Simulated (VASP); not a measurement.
# SrRh in VASP: notebook

SrRh is run at these levels: PBE; tasks: single point.

Everything below comes from runs of VASP 6.6.1. Logs are shortened: lines on timing, memory, paths and dates and some standing lists are left out, and cuts for length are marked.

**1. The cell of the first run**

Symmetry: I4/mmm, No. 139, tetragonal system. The conventional cell has a = 4.235 Å, b = 4.235 Å, c = 5.979 Å, α = 90.00°, β = 90.00°, γ = 90.00°. Within 3.9 Å of Sr (site symmetry 4/mmm) lie 6 Rh at 2.99 Å. Within 3.9 Å of Rh (site symmetry 4/mmm) lie 6 Sr at 2.99 Å.

The cell was generated, and may not be a known phase.

**2. Single point, PBE**

File INCAR:

```
SYSTEM = SrRh
ALGO = Normal
EDIFF = 1E-6
ENCUT = 500
GGA = PE
GGA_COMPAT = .False.
ISIF = 2
ISMEAR = 0
LASPH = .True.
LCHARG = .True.
LELF = .True.
LREAL = .False.
LVHAR = .True.
LWAVE = .False.
NBANDS = 20
NELM = 120
PREC = Accurate
SIGMA = 0.1
```

File KPOINTS:

```
k-points
0
Gamma
  6 6 6
  0 0 0
```

File POSCAR:

```
SrRh
1.0
   -2.1173804199      2.1173804199      2.9893325627
    2.1173804199     -2.1173804199      2.9893325627
    2.1173804199      2.1173804199     -2.9893325627
Sr Rh
1 1
Direct
    0.0000000000      0.0000000000      0.0000000000
    0.5000000000      0.5000000000      0.0000000000
```

Potentials or basis: VASP PAW PBE potentials, release 64 (Sr_sv, Rh_pv).

The run is started by

```bash
$ cat potpaw_PBE.64/Sr_sv/POTCAR potpaw_PBE.64/Rh_pv/POTCAR > POTCAR
$ mpirun -np 1 vasp_std > vasp.out
```

OUTCAR:

```text
SYSTEM = SrRh
   EDIFF = 1E-6
   ENCUT = 500
   GGA = PE
   ISIF = 2
   ISMEAR = 0
   LASPH = .True.
   LREAL = .False.
   NELM = 120
   PREC = Accurate

 ion  position               nearest neighbor table
   1  0.000  0.000  0.000-   2 2.99   2 2.99   2 2.99   2 2.99   2 2.99   2 2.99
   2  0.500  0.500  0.000-   1 2.99   1 2.99   1 2.99   1 2.99   1 2.99   1 2.99

  LATTYP: Found a body centered tetragonal cell.
 ALAT       =     4.2347608398
 C/A-ratio  =     1.4118070303

  Lattice vectors:

 A1 = (  -2.1173804199,   2.1173804199,   2.9893325627)
 A2 = (   2.1173804199,  -2.1173804199,   2.9893325627)
 A3 = (   2.1173804199,   2.1173804199,  -2.9893325627)

Analysis of symmetry for initial positions (statically):
=====================================================================
 Subroutine PRICEL returns:
 Original cell was already a primitive cell.

 Routine SETGRP: Setting up the symmetry group for a
 body centered tetragonal supercell.

 Subroutine GETGRP returns: Found 16 space group operations
 (whereof 16 operations were pure point group operations)
 out of a pool of 16 trial point group operations.

The static configuration has the point symmetry D_4h.

Analysis of symmetry for dynamics (positions and initial velocities):
=====================================================================
 Subroutine PRICEL returns:
 Original cell was already a primitive cell.

 Routine SETGRP: Setting up the symmetry group for a
 body centered tetragonal supercell.

 Subroutine GETGRP returns: Found 16 space group operations
 (whereof 16 operations were pure point group operations)
 out of a pool of 16 trial point group operations.

The dynamic configuration has the point symmetry D_4h.

 Subroutine INISYM returns: Found 16 space group operations
 (whereof 16 operations are pure point group operations),
 and found     1 'primitive' translations

----------------------------------------------------------------------------------------

                                     Primitive cell

  volume of cell :      53.6083

  direct lattice vectors                    reciprocal lattice vectors
    -2.117380420  2.117380420  2.989332563     0.000000000  0.236140844  0.167261417
     2.117380420 -2.117380420  2.989332563     0.236140844  0.000000000  0.167261417
     2.117380420  2.117380420 -2.989332563     0.236140844  0.236140844  0.000000000

  length of vectors
     4.231159280  4.231159280  4.231159280     0.289376709  0.289376709  0.333953585

  position of ions in fractional coordinates (direct lattice)
[... 77 lines left out ...]
   ENCUT  =  500.0 eV  36.75 Ry    6.06 a.u.   7.71  7.71  7.71*2*pi/ulx,y,z
   NELM   =    120;   NELMIN=  2; NELMDL= -5     # of ELM steps
   EDIFF  = 0.1E-05   stopping-criterion for ELM
   LREAL  =      F    real-space projection
   EDIFFG = 0.1E-04   stopping-criterion for IOM
   NSW    =      0    number of steps for IOM
   IBRION =     -1    ionic relax: 0-MD 1-quasi-New 2-CG
   NFREE  =      0    steps in history (QN), initial steepest desc. (CG)
   ISIF   =      2    stress and relaxation
   ISYM   =      2    0-nonsym 1-usesym 2-fastsym
   POTIM  = 0.5000    time-step for ionic-motion
   TEBEG  =    0.0;   TEEND  =   0.0 temperature during run
   PSTRESS=    0.0 pullay stress
   NELECT =      25.0000    total number of electrons
   NUPDOWN=      -1.0000    fix difference up-down
   EMIN   =  10.00;   EMAX   =-10.00  energy-range for DOS
   EFERMI =   0.00;   METHOD = LEGACY
   ISMEAR =     0;   SIGMA  =   0.10  broadening in eV -4-tet -1-fermi 0-gaus
   EFERMI_NEDOS =   21; number of points for ismear=-14 and -15
   IALGO  =     38    algorithm
   IMIX   =      4    mixing-type and parameters
     AMIX     =   0.40;   BMIX     =  1.00
     AMIX_MAG =   1.60;   BMIX_MAG =  1.00
  volume/ion in A,a.u.               =      26.80       180.88
  Fermi-wavevector in a.u.,A,eV,Ry     =   1.269533  2.399070 21.928718  1.611715
  Thomas-Fermi vector in A             =   2.402570
   LORBIT       =      0    0 simple, 1 ext, 2 COOP (PROOUT), +10 PAW based schemes
   GGA     = PE    functional components
   LHFCALC =     F    Hartree Fock is set to
   AEXX    =    0.0000 exact exchange contribution
   IVDW    =     0    specifies the selected vdW correction
   LEPSILON=     F    determine dielectric tensor
   LRPA    =     F    only Hartree local field effects (RPA)
 non-spin polarized calculation
 Gauss-broadening in eV      SIGMA  =   0.10
  energy-cutoff  :      500.00
  volume of cell :       53.61
 maximum number of plane-waves:      1380
   NGX = 15   NGY = 15   NGZ = 15

 number of electron      24.9999999 magnetization

 Free energy of the ion-electron system (eV)
  ---------------------------------------------------
  ext. energy  EPLUGINS =         0.00000000
  ---------------------------------------------------
  free energy    TOTEN  =        -8.08481512 eV

  energy without entropy =       -8.07145257  energy(sigma->0) =       -8.07813384

 E-fermi :   3.5349     XC(G=0):  -9.8479

 val. band max:        3.5073580101   @ k =   0.3333   0.3333   0.1667
 cond. band min:       3.5952787829   @ k =  -0.1667   0.3333   0.1667
 fundamental gap:      0.0879207728
 Fermi energy:         3.5349454860

 k-point     1 :       0.0000    0.0000    0.0000
  band No.  band energies     occupation
      1     -40.9469      2.00000
      2     -40.9456      2.00000
      3     -40.9456      2.00000
      4     -30.6021      2.00000
      5     -12.5908      2.00000
      6     -12.5899      2.00000
[... 541 lines left out ...]
     19      12.0680      0.00000
     20      14.2281      0.00000

 [... further k-points ...]

------------------------ aborting loop because EDIFF is reached ----------------------------------------

  FORCE on cell =-STRESS in cart. coord.  units (eV):
  Direction    XX          YY          ZZ          XY          YZ          ZX
  --------------------------------------------------------------------------------------
  -------------------------------------------------------------------------------------
  Total        0.0976481      0.0976481      0.1332559      0.0000000      0.0000000      0.0000000
  in kB        2.9183843      2.9183843      3.9825841      0.0000000      0.0000000      0.0000000
  external PRESSURE =       3.2731176 kB  Pullay stress =       0.0000000 kB

 VOLUME and BASIS-vectors are now :
 -----------------------------------------------------------------------------
  energy-cutoff  :      500.00
  volume of cell :       53.61
      direct lattice vectors                 reciprocal lattice vectors
    -2.117380420  2.117380420  2.989332563     0.000000000  0.236140844  0.167261417
     2.117380420 -2.117380420  2.989332563     0.236140844  0.000000000  0.167261417
     2.117380420  2.117380420 -2.989332563     0.236140844  0.236140844  0.000000000

 POSITION                                       TOTAL-FORCE (eV/Angst)
 -----------------------------------------------------------------------------------
      0.00000      0.00000      0.00000        -0.000000      0.000000     -0.000000
      0.00000      0.00000      2.98933         0.000000     -0.000000      0.000000
 -----------------------------------------------------------------------------------
    total drift:                               -0.000000      0.000000     -0.000000

  FREE ENERGIE OF THE ION-ELECTRON SYSTEM (eV)
  ---------------------------------------------------
  free  energy   TOTEN  =        -8.0848151164 eV

  energy  without entropy=       -8.0714525716  energy(sigma->0) =       -8.07813384
```

stdout:

```text
POSCAR found type information on POSCAR SrRh
 POSCAR found :  2 types and       2 ions
 scaLAPACK will be used
 LDA part: xc-table for (Slater+PW92), standard interpolation
 POSCAR, INCAR and KPOINTS ok, starting setup
 FFT: planning ... GRIDC
 FFT: planning ... GRID_SOFT
 FFT: planning ... GRID
 WAVECAR not read
 entering main loop
```

It took 40 s on 1 thread of Intel Xeon (Emerald Rapids), shared host; peak memory 0.19 GiB.

What came out:

| Quantity | Value |
| --- | --- |
| Free energy | -8.0848 eV |
| Pressure | 0.3 GPa |
| Band gap on the k mesh | zero (an odd number of electrons rules out a gap without spin polarisation) |

**3. Single point, PBE, collinear spin, ferromagnetic start**

File INCAR:

```
SYSTEM = SrRh
ALGO = Normal
EDIFF = 1E-6
ENCUT = 500
GGA = PE
GGA_COMPAT = .False.
ISIF = 2
ISMEAR = 0
ISPIN = 2
LASPH = .True.
LCHARG = .False.
LMAXMIX = 4
LORBIT = 11
LREAL = .False.
LWAVE = .False.
MAGMOM = 0 1
NBANDS = 24
NELM = 200
PREC = Accurate
SIGMA = 0.1
```

KPOINTS is that of step 2.

File POSCAR:

```
SrRh
1.0
    0.0000000000      2.9927295919      2.9927295919
    2.9927295919      0.0000000000      2.9927295919
    2.9927295919      2.9927295919      0.0000000000
Sr Rh
1 1
Direct
    0.0000000000      0.0000000000      0.0000000000
    0.5000000000      0.5000000000      0.5000000000
```

Potentials or basis: VASP PAW PBE potentials, release 64 (Sr_sv, Rh_pv).

The run is started by

```bash
$ cat potpaw_PBE.64/Sr_sv/POTCAR potpaw_PBE.64/Rh_pv/POTCAR > POTCAR
$ mpirun -np 1 vasp_std > vasp.out
```

OUTCAR:

```text
SYSTEM = SrRh
   EDIFF = 1E-6
   ENCUT = 500
   GGA = PE
   ISIF = 2
   ISMEAR = 0
   ISPIN = 2
   LASPH = .True.
   LORBIT = 11
   LREAL = .False.
   NELM = 200
   PREC = Accurate

 ion  position               nearest neighbor table
   1  0.000  0.000  0.000-   2 2.99   2 2.99   2 2.99   2 2.99   2 2.99   2 2.99
   2  0.500  0.500  0.500-   1 2.99   1 2.99   1 2.99   1 2.99   1 2.99   1 2.99

  LATTYP: Found a face centered cubic cell.
 ALAT       =     5.9854591838

  Lattice vectors:

 A1 = (   0.0000000000,   2.9927295919,   2.9927295919)
 A2 = (   2.9927295919,   0.0000000000,   2.9927295919)
 A3 = (   2.9927295919,   2.9927295919,   0.0000000000)
[... 1067 lines left out ...]

 VOLUME and BASIS-vectors are now :
 -----------------------------------------------------------------------------
  energy-cutoff  :      500.00
  volume of cell :       53.61
      direct lattice vectors                 reciprocal lattice vectors
     0.000000000  2.992729592  2.992729592    -0.167071559  0.167071559  0.167071559
     2.992729592  0.000000000  2.992729592     0.167071559 -0.167071559  0.167071559
     2.992729592  2.992729592  0.000000000     0.167071559  0.167071559 -0.167071559

 POSITION                                       TOTAL-FORCE (eV/Angst)
 -----------------------------------------------------------------------------------
      0.00000      0.00000      0.00000         0.000000      0.000000      0.000000
      2.99273      2.99273      2.99273        -0.000000     -0.000000     -0.000000
 -----------------------------------------------------------------------------------
    total drift:                                0.000000     -0.000000      0.000000

  FREE ENERGIE OF THE ION-ELECTRON SYSTEM (eV)
  ---------------------------------------------------
  free  energy   TOTEN  =        -8.0848360864 eV

  energy  without entropy=       -8.0714697450  energy(sigma->0) =       -8.07815292

 total charge

# of ion       s       p       d       tot
------------------------------------------
    1        2.052   5.730   0.302   8.084
    2        0.297   6.018   7.551  13.867
--------------------------------------------------
tot          2.349  11.748   7.853  21.951

 magnetization (x)

# of ion       s       p       d       tot
------------------------------------------
    1        0.000   0.000   0.000   0.000
    2        0.000   0.000   0.001   0.001
--------------------------------------------------
tot          0.000   0.000   0.001   0.001
```

OSZICAR:

```text
N       E                     dE             d eps       ncg     rms          rms(c)
DAV:   1     0.194116921598E+03    0.19412E+03   -0.14116E+04  1568   0.100E+03
DAV:   2    -0.269878430339E+01   -0.19682E+03   -0.19046E+03  1856   0.290E+02
DAV:   3    -0.789767539789E+01   -0.51989E+01   -0.51577E+01  2104   0.453E+01
DAV:   4    -0.804428485220E+01   -0.14661E+00   -0.14654E+00  1952   0.562E+00
DAV:   5    -0.804633242031E+01   -0.20476E-02   -0.20474E-02  2112   0.574E-01    0.190E+01
DAV:   6    -0.808348671313E+01   -0.37154E-01   -0.23451E-01  1792   0.216E+00    0.119E+01
DAV:   7    -0.814433504071E+01   -0.60848E-01   -0.60180E-01  1744   0.399E+00    0.256E+00
DAV:   8    -0.808444657239E+01    0.59888E-01   -0.38050E-01  1776   0.269E+00    0.688E-01
DAV:   9    -0.808464513722E+01   -0.19856E-03   -0.10356E-02  1808   0.511E-01    0.271E-01
DAV:  10    -0.808475497874E+01   -0.10984E-03   -0.13836E-04  1928   0.632E-02    0.111E-01
DAV:  11    -0.808482914527E+01   -0.74167E-04   -0.86394E-05  1720   0.458E-02    0.450E-02
DAV:  12    -0.808483567133E+01   -0.65261E-05   -0.11482E-05  1840   0.206E-02    0.165E-02
DAV:  13    -0.808483608635E+01   -0.41502E-06   -0.10188E-06  1200   0.447E-03
   1 F= -.80848361E+01 E0= -.80781529E+01  d E =-.133663E-01  mag=    -0.0000
```

Run time: 33 s. Hardware: 1 thread of Intel Xeon 8481C, shared host; peak memory 0.21 GiB.

Results:

* Free energy: -8.0848 eV
* Pressure: 0.3 GPa
* Net moment: 0.00 μB per cell
* Valence electrons inside the program's atomic spheres: Sr 8.08; Rh 13.87

**4. Single point, PBE**

File INCAR:

```
PREC = Accurate
ENCUT = 500
EDIFF = 1E-6
ISMEAR = 0
SIGMA = 0.1
LREAL = False
LASPH = True
NELM = 120
ALGO = Normal
ISIF = 2
LWAVE = False
LCHARG = False
GGA = PE
NBANDS = 20
GGA_COMPAT = False
```

File KPOINTS:

```
regular mesh
0
Gamma
  16 16 16
```

POSCAR is that of step 3.

The run is started by

```bash
$ cat potpaw_PBE.64/Sr_sv/POTCAR potpaw_PBE.64/Rh_pv/POTCAR > POTCAR
$ mpirun -np 1 vasp_std > vasp.out
```

Run time: 2 min. Hardware: 1 thread of AMD EPYC (Zen 3), shared host; peak memory 0.26 GiB.

It converged, with:

| Item | Value |
| --- | --- |
| Free energy | -8.0946 eV |
| Pressure | 0.2 GPa |
| Band gap on the k mesh | zero (an odd number of electrons rules out a gap without spin polarisation) |

Levels at points of the mesh, in eV from the Fermi level:
| k point | band 10 | band 11 | band 12 | band 13 | band 14 | band 15 | band 16 | band 17 |
| --- | --- | --- | --- | --- | --- | --- | --- | --- |
| (0.00, 0.00, 0.00) | -1.31 | -1.22 | -1.22 | -1.22 | 5.78 | 5.78 | 5.78 | 7.78 |
| (0.50, 0.00, 0.00) | -0.60 | -0.30 | -0.25 | -0.25 | 1.15 | 3.15 | 3.15 | 6.55 |
| (0.50, 0.50, 0.00) | -0.95 | -0.25 | -0.17 | -0.17 | 1.84 | 4.62 | 5.79 | 5.79 |

**5. The runs side by side**

```tsv
spin	cell	k mesh	gap on the mesh (eV)	pressure (GPa)
off	a = 4.231 Å, angles 119.9, 119.9, 90.1°, 2 atoms, atomic positions A	6 × 6 × 6	none	0.3
collinear, ferromagnetic start	a = 4.232 Å, angles 60.0°, 2 atoms, atomic positions B	6 × 6 × 6	none	0.3
off	a = 4.232 Å, angles 60.0°, 2 atoms, atomic positions B	16 × 16 × 16	none	0.2
```

Alike in all rows: task single point; level PBE; potentials or basis VASP PAW PBE potentials, release 64 (Sr_sv, Rh_pv); cutoff (eV) 500; smearing gaussian 0.1 eV.

Total energies depend on the potentials used, so only differences within one code and one set of settings carry meaning.

The gap in the log of VASP goes by the Fermi energy; the results here count the filled bands.